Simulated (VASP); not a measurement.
# Y (Fd-3m) in VASP: notebook

Runs on Y. Level: PBE. Tasks: single point.

Everything below comes from runs of VASP 6.6.1. Logs are shortened: lines on timing, memory, paths and dates and some standing lists are left out, and cuts for length are marked.

## Step 1: The cell of the first run

The structure is cubic, space group Fd-3m (No. 227). Conventional cell: a = 5.437 Å, b = 5.437 Å, c = 5.437 Å, α = 90.00°, β = 90.00°, γ = 90.00°. Within 3.1 Å of Y (site symmetry -43m) lie 4 Y at 2.35 Å.

This isn't the form of Y at room conditions, which is hcp.

## Step 2: Single point, PBE (20.09 Å³/atom)

INCAR

```
SYSTEM = Y
  ALGO = Normal
  EDIFF = 1E-6
  ENCUT = 520
  GGA = PE
  ISIF = 2
  ISMEAR = -1
  LASPH = .True.
  LCHARG = .True.
  LELF = .True.
  LREAL = .False.
  LVHAR = .True.
  LWAVE = .False.
  NBANDS = 18
  NELM = 60
  PREC = Accurate
  SIGMA = 0.1
```

KPOINTS

```
k-points
0
Gamma
  11 11 11
  0 0 0
```

POSCAR

```
Y
1.0
    0.0000000000      2.7183112948      2.7183112948
    2.7183112948      0.0000000000      2.7183112948
    2.7183112948      2.7183112948      0.0000000000
Y
2
Direct
   -0.1250000000     -0.1250000000     -0.1250000000
    0.1250000000      0.1250000000      0.1250000000
```

Potentials or basis: VASP PAW PBE potentials, release 64 (Y_sv).

Command:

```sh
> cat potpaw_PBE.64/Y_sv/POTCAR > POTCAR
> mpirun -np 1 vasp_std > vasp.out
```

OUTCAR:

```text
SYSTEM = Y
   EDIFF = 1E-6
   ENCUT = 520
   GGA = PE
   ISIF = 2
   ISMEAR = -1
   LASPH = .True.
   LREAL = .False.
   NELM = 60
   PREC = Accurate

 ion  position               nearest neighbor table
   1  0.875  0.875  0.875-   2 2.35   2 2.35   2 2.35   2 2.35
   2  0.125  0.125  0.125-   1 2.35   1 2.35   1 2.35   1 2.35

  LATTYP: Found a face centered cubic cell.
 ALAT       =     5.4366225896

  Lattice vectors:

 A1 = (   0.0000000000,   2.7183112948,   2.7183112948)
 A2 = (   2.7183112948,   0.0000000000,   2.7183112948)
 A3 = (   2.7183112948,   2.7183112948,   0.0000000000)

Analysis of symmetry for initial positions (statically):
=====================================================================
 Subroutine PRICEL returns:
 Original cell was already a primitive cell.

 Routine SETGRP: Setting up the symmetry group for a
 face centered cubic supercell.

 Subroutine GETGRP returns: Found 48 space group operations
 (whereof 12 operations were pure point group operations)
 out of a pool of 48 trial point group operations.

The static configuration has the point symmetry D_3d.
 The point group associated with its full space group is O_h .

Analysis of symmetry for dynamics (positions and initial velocities):
=====================================================================
 Subroutine PRICEL returns:
 Original cell was already a primitive cell.

 Routine SETGRP: Setting up the symmetry group for a
 face centered cubic supercell.

 Subroutine GETGRP returns: Found 48 space group operations
 (whereof 12 operations were pure point group operations)
 out of a pool of 48 trial point group operations.

The dynamic configuration has the point symmetry D_3d.
 The point group associated with its full space group is O_h .

 Subroutine INISYM returns: Found 48 space group operations
 (whereof 12 operations are pure point group operations),
 and found     1 'primitive' translations

----------------------------------------------------------------------------------------

                                     Primitive cell

  volume of cell :      40.1724

  direct lattice vectors                    reciprocal lattice vectors
     0.000000000  2.718311295  2.718311295    -0.183937727  0.183937727  0.183937727
     2.718311295  0.000000000  2.718311295     0.183937727 -0.183937727  0.183937727
     2.718311295  2.718311295  0.000000000     0.183937727  0.183937727 -0.183937727

  length of vectors
     3.844272700  3.844272700  3.844272700     0.318589488  0.318589488  0.318589488

  position of ions in fractional coordinates (direct lattice)
     0.875000000  0.875000000  0.875000000
     0.125000000  0.125000000  0.125000000

  ion indices of the primitive-cell ions
   primitive index   ion index
                 1           1
                 2           2

----------------------------------------------------------------------------------------

 KPOINTS: k-points

Automatic generation of k-mesh.
 Grid dimensions read from file:
 generate k-points for:   11   11   11

 Generating k-lattice:

  Cartesian coordinates                     Fractional coordinates (reciprocal lattice)
    -0.016721612  0.016721612  0.016721612     0.090909091  0.000000000  0.000000000
     0.016721612 -0.016721612  0.016721612     0.000000000  0.090909091  0.000000000
     0.016721612  0.016721612 -0.016721612     0.000000000  0.000000000  0.090909091

  Length of vectors
     0.028962681  0.028962681  0.028962681

  Shift w.r.t. Gamma in fractional coordinates (k-lattice)
     0.000000000  0.000000000  0.000000000

 Subroutine IBZKPT returns following result:
 ===========================================

 Found     56 irreducible k-points:

 Following reciprocal coordinates:
            Coordinates               Weight
  0.000000  0.000000  0.000000      1.000000
  0.090909  0.000000  0.000000      8.000000
  0.181818  0.000000  0.000000      8.000000
  0.272727  0.000000  0.000000      8.000000
  0.363636  0.000000  0.000000      8.000000
  0.454545  0.000000  0.000000      8.000000
[... 16 lines left out ...]
 -0.272727  0.181818  0.000000     24.000000
 -0.181818  0.181818  0.000000     12.000000
 [... further k-points ...]
   k-points           NKPTS =     56   k-points in BZ     NKDIM =     56   number of bands    NBANDS=     18
   number of dos      NEDOS =    301   number of ions     NIONS =      2
   total plane-waves  NPLWV =  27000
   dimension x,y,z NGX =    30 NGY =   30 NGZ =   30
   dimension x,y,z NGXF=    60 NGYF=   60 NGZF=   60
   ions per type =               2
   NGX,Y,Z   is equivalent  to a cutoff of  12.97, 12.97, 12.97 a.u.
   NGXF,Y,Z  is equivalent  to a cutoff of  25.95, 25.95, 25.95 a.u.
 SYSTEM =  Y
   PREC   = accura    normal or accurate (medium, high low for compatibility)
   ISTART =      0    job   : 0-new  1-cont  2-samecut
   ICHARG =      2    charge: 1-file 2-atom 10-const
   ISPIN  =      1    spin polarized calculation?
   LNONCOLLINEAR =      F non collinear calculations
   LSORBIT =      F    spin-orbit coupling
   LASPH  =      T    aspherical Exc in radial PAW
   ENCUT  =  520.0 eV  38.22 Ry    6.18 a.u.   7.15  7.15  7.15*2*pi/ulx,y,z
   NELM   =     60;   NELMIN=  2; NELMDL= -5     # of ELM steps
   EDIFF  = 0.1E-05   stopping-criterion for ELM
   LREAL  =      F    real-space projection
   EDIFFG = 0.1E-04   stopping-criterion for IOM
   NSW    =      0    number of steps for IOM
   IBRION =     -1    ionic relax: 0-MD 1-quasi-New 2-CG
   NFREE  =      0    steps in history (QN), initial steepest desc. (CG)
   ISIF   =      2    stress and relaxation
   ISYM   =      2    0-nonsym 1-usesym 2-fastsym
   POTIM  = 0.5000    time-step for ionic-motion
   TEBEG  =    0.0;   TEEND  =   0.0 temperature during run
   PSTRESS=    0.0 pullay stress
   NELECT =      22.0000    total number of electrons
   NUPDOWN=      -1.0000    fix difference up-down
   EMIN   =  10.00;   EMAX   =-10.00  energy-range for DOS
   EFERMI =   0.00;   METHOD = LEGACY
   ISMEAR =    -1;   SIGMA  =   0.10  broadening in eV -4-tet -1-fermi 0-gaus
   EFERMI_NEDOS =   21; number of points for ismear=-14 and -15
   IALGO  =     38    algorithm
   IMIX   =      4    mixing-type and parameters
     AMIX     =   0.40;   BMIX     =  1.00
     AMIX_MAG =   1.60;   BMIX_MAG =  1.00
  volume/ion in A,a.u.               =      20.09       135.55
  Fermi-wavevector in a.u.,A,eV,Ry     =   1.339388  2.531077 24.408325  1.793961
  Thomas-Fermi vector in A             =   2.467784
   LORBIT       =      0    0 simple, 1 ext, 2 COOP (PROOUT), +10 PAW based schemes
   GGA     = PE    functional components
   LHFCALC =     F    Hartree Fock is set to
   AEXX    =    0.0000 exact exchange contribution
   IVDW    =     0    specifies the selected vdW correction
   LEPSILON=     F    determine dielectric tensor
   LRPA    =     F    only Hartree local field effects (RPA)
 non-spin polarized calculation
  energy-cutoff  :      520.00
  volume of cell :       40.17
 maximum number of plane-waves:      1092
 NGX is ok and might be reduce to    30

 number of electron      22.0000000 magnetization

 Free energy of the ion-electron system (eV)
  ---------------------------------------------------
  ext. energy  EPLUGINS =         0.00000000
  ---------------------------------------------------
  free energy    TOTEN  =        -6.36857903 eV

  energy without entropy =       -6.33585199  energy(sigma->0) =       -6.35221551

 E-fermi :   5.9316     XC(G=0): -11.3221

 val. band max:        5.8577613887   @ k =  -0.3636   0.0909   0.0000
 cond. band min:       5.9399145647   @ k =   0.3636   0.0000   0.0000
 fundamental gap:      0.0821531760
 Fermi energy:         5.9315647263

 k-point     1 :       0.0000    0.0000    0.0000
  band No.  band energies     occupation
      1     -38.3184      2.00000
      2     -35.3036      2.00000
      3     -18.7165      2.00000
      4     -18.7165      2.00000
      5     -18.7165      2.00000
      6     -15.7006      2.00000
[... 10 lines left out ...]
     17      10.6305      0.00000
     18      15.8568      0.00000

 k-point     2 :       0.0909    0.0000    0.0000
  band No.  band energies     occupation
      1     -38.2790      2.00000
      2     -35.3582      2.00000
      3     -18.7573      2.00000
      4     -18.7573      2.00000
      5     -18.7209      2.00000
      6     -15.6677      2.00000
[... 10 lines left out ...]
     17      10.4867      0.00000
     18      15.8108      0.00000

 k-point     3 :       0.1818    0.0000    0.0000
  band No.  band energies     occupation
      1     -38.1658      2.00000
      2     -35.5119      2.00000
      3     -18.8602      2.00000
      4     -18.8602      2.00000
      5     -18.7392      2.00000
      6     -15.5678      2.00000
[... 10 lines left out ...]
     17      10.2651      0.00000
     18      15.7443      0.00000

 k-point     4 :       0.2727    0.0000    0.0000
  band No.  band energies     occupation
      1     -37.9959      2.00000
      2     -35.7341      2.00000
      3     -18.9830      2.00000
      4     -18.9830      2.00000
      5     -18.7757      2.00000
      6     -15.4133      2.00000
[... 375 lines left out ...]
      4     -19.2079      2.00000
      5     -18.2201      2.00000
      6     -15.7808      2.00000
[... 10 lines left out ...]
     17      11.6622      0.00000
     18      11.9805      0.00000

 k-point    23 :      -0.2727    0.1818    0.0000
  band No.  band energies     occupation
      1     -37.7418      2.00000
      2     -36.0486      2.00000
      3     -19.4847      2.00000
      4     -19.0948      2.00000
      5     -18.3245      2.00000
      6     -15.7387      2.00000
[... 10 lines left out ...]
     17      10.5282      0.00000
     18      12.5698      0.00000

 k-point    24 :      -0.1818    0.1818    0.0000
  band No.  band energies     occupation
      1     -37.9311      2.00000
      2     -35.8160      2.00000
      3     -19.3080      2.00000
      4     -18.9719      2.00000
      5     -18.4687      2.00000
      6     -15.6967      2.00000
[... 10 lines left out ...]
     17       9.6050      0.00000
     18      13.5534      0.00000

 [... further k-points ...]

------------------------ aborting loop because EDIFF is reached ----------------------------------------

  FORCE on cell =-STRESS in cart. coord.  units (eV):
  Direction    XX          YY          ZZ          XY          YZ          ZX
  --------------------------------------------------------------------------------------
  -------------------------------------------------------------------------------------
  Total       10.5381650     10.5381650     10.5381650      0.0000000     -0.0000000      0.0000000
  in kB      420.2889891    420.2889891    420.2889891      0.0000000     -0.0000000      0.0000000
  external PRESSURE =     420.2889891 kB  Pullay stress =       0.0000000 kB

 VOLUME and BASIS-vectors are now :
 -----------------------------------------------------------------------------
  energy-cutoff  :      520.00
  volume of cell :       40.17
      direct lattice vectors                 reciprocal lattice vectors
     0.000000000  2.718311295  2.718311295    -0.183937727  0.183937727  0.183937727
     2.718311295  0.000000000  2.718311295     0.183937727 -0.183937727  0.183937727
     2.718311295  2.718311295  0.000000000     0.183937727  0.183937727 -0.183937727

 POSITION                                       TOTAL-FORCE (eV/Angst)
 -----------------------------------------------------------------------------------
      4.75704      4.75704      4.75704         0.000000      0.000000      0.000000
      0.67958      0.67958      0.67958        -0.000000     -0.000000     -0.000000
 -----------------------------------------------------------------------------------
    total drift:                               -0.000000      0.000000      0.000000

  FREE ENERGIE OF THE ION-ELECTRON SYSTEM (eV)
  ---------------------------------------------------
  free  energy   TOTEN  =        -6.3685790325 eV

  energy  without entropy=       -6.3358519874  energy(sigma->0) =       -6.35221551
```

Wall time 32 s (1 thread of Intel Xeon 8481C, shared host); peak memory 0.2 GiB.

Results:

| Quantity | Value |
| --- | --- |
| Free energy | -6.3686 eV |
| Pressure | 42.0 GPa |
| Band gap on the k mesh | zero (bands 11 and 12 overlap by 1.15 eV) |

Levels at points of the mesh, in eV from the Fermi level:
| k point | band 8 | band 9 | band 10 | band 11 | band 12 | band 13 | band 14 | band 15 |
| --- | --- | --- | --- | --- | --- | --- | --- | --- |
| (0.00, 0.00, 0.00) | -21.63 | -4.45 | -1.71 | -1.71 | 1.00 | 1.00 | 1.00 | 4.70 |

Caveat: the cell stands under pressure.

(Continued in part 2 of 2.)

The gap in the log of VASP goes by the Fermi energy; the results here count the filled bands.